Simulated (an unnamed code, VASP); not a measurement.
## Ca3As2: VASP beside the unnamed code

File INCAR:

```
SYSTEM = Ca3As2
ALGO     = Normal         ! electronic algorithm
EDIFF    = 1E-7           ! SCF threshold, eV
EDIFFG   = -0.04          ! ionic threshold
ENCUT    = 510            ! plane-wave cutoff, eV
GGA      = PE             ! functional
GGA_COMPAT= .False.      
IBRION   = 2              ! ionic algorithm
ISIF     = 3              ! what is computed and relaxed
ISMEAR   = 0              ! smearing method
LASPH    = .True.         ! aspherical terms in the spheres
LCHARG   = .False.        ! write CHGCAR
LREAL    = .False.        ! projectors in reciprocal space
LWAVE    = .False.        ! write WAVECAR
NELM     = 120            ! most SCF steps
NELMIN   = 4            
NSW      = 90             ! ionic steps
PREC     = Accurate       ! precision mode
SIGMA    = 0.1            ! smearing width, eV
```

File KPOINTS:

```
k-points
0
Gamma
  6 6 2
  0 0 0
```

POSCAR

```
Ca3As2
1.0
    5.2182421200      0.0000000000      0.0000000000
   -2.6091210600      4.5191302400      0.0000000000
    0.0000000000      0.0000000000      8.0273760100
Ca As
3 2
Direct
    0.5000000000      0.0000000000      0.0000000000
    0.0000000000      0.5000000000      0.0000000000
    0.5000000000      0.5000000000      0.0000000000
    0.0000000000      0.0000000000      0.1807863200
    0.0000000000      0.0000000000      0.8192136800
```

Input for the unnamed code:

```yaml
crystal:
  lattice:
    - [5.21824212, 0.0, 0.0]
    - [-2.60912106, 4.51913024, 0.0]
    - [0.0, 0.0, 8.02737601]
  atoms:
    - { symbol: Ca, position: [0.5, 0.0, 0.0] }
    - { symbol: Ca, position: [0.0, 0.5, 0.0] }
    - { symbol: Ca, position: [0.5, 0.5, 0.0] }
    - { symbol: As, position: [0.0, 0.0, 0.18078632] }
    - { symbol: As, position: [0.0, 0.0, 0.81921368] }
basis:
  ecutwfc: 420
kpoints:
  mp_grid: { grid: [6, 6, 2] }
hamiltonian:
  xc: pbe
scf:
  occupations: { method: gaussian, width: 0.1 }
  lower_state_search: "off"
output:
  forces: true
  stress: true
  eigenvalues: true
relax:
  adjacent_minimum: "off"
  f_tol: 0.04
  max_steps: 70
  cell: { stress_tol: 0.4 }
```

Alike in both runs: task relaxation of cell and atoms; functional PBE; k mesh 6 × 6 × 2; occupations gaussian, width 0.1 eV; no spin polarisation.

|  | VASP | unnamed code |
| --- | --- | --- |
| version | VASP 6.6.1 | unnamed code |
| potentials or method | VASP PAW PBE potentials, release 64 (Ca_sv, As_d) | scalar-relativistic, plane waves, PAW |
| plane-wave cutoff (eV) | 510 | 420 |
| valence electrons in the cell | 60 | 60 |

The unnamed code gave:

```
gap on the k mesh at the Fermi level, each at its own relaxed structure (eV)  : none
relaxed volume (Å³/atom)                                                      : 50.43
relaxed length of the cell vector where the two differ most in proportion (Å) : 7.706
```

**Question.** Which values does VASP return?

**Answer.** gap on the k mesh at the Fermi level, each at its own relaxed structure (eV): none; relaxed volume (Å³/atom): 49.56; relaxed length of the cell vector where the two differ most in proportion (Å): 7.545.

A gap of «none» marks a metal or a gap that the smearing closes.

The k mesh is coarse, so the values compare programs but aren't converged. Noted on VASP's run: the volume moved by over 15 %.

Cost of the runs:

|  | VASP | unnamed code |
| --- | --- | --- |
| wall time | not given | 43 s |
| run on | 1 core | 1 thread |
| processor | AMD EPYC 7571 | Intel Xeon 6975P-C (Granite Rapids) |
| launch command | `mpirun -np 1 vasp_std > vasp.out` | `dft run input.yaml --threads 1 --pin off --max-ram 2560MiB --backend cpu --events-out ev --progress --plain --runs-dir out` |

Each run was timed once on a shared host, so it is rough. The unnamed code's time covers its whole relaxation, of 10 steps. The unnamed code was a development build.
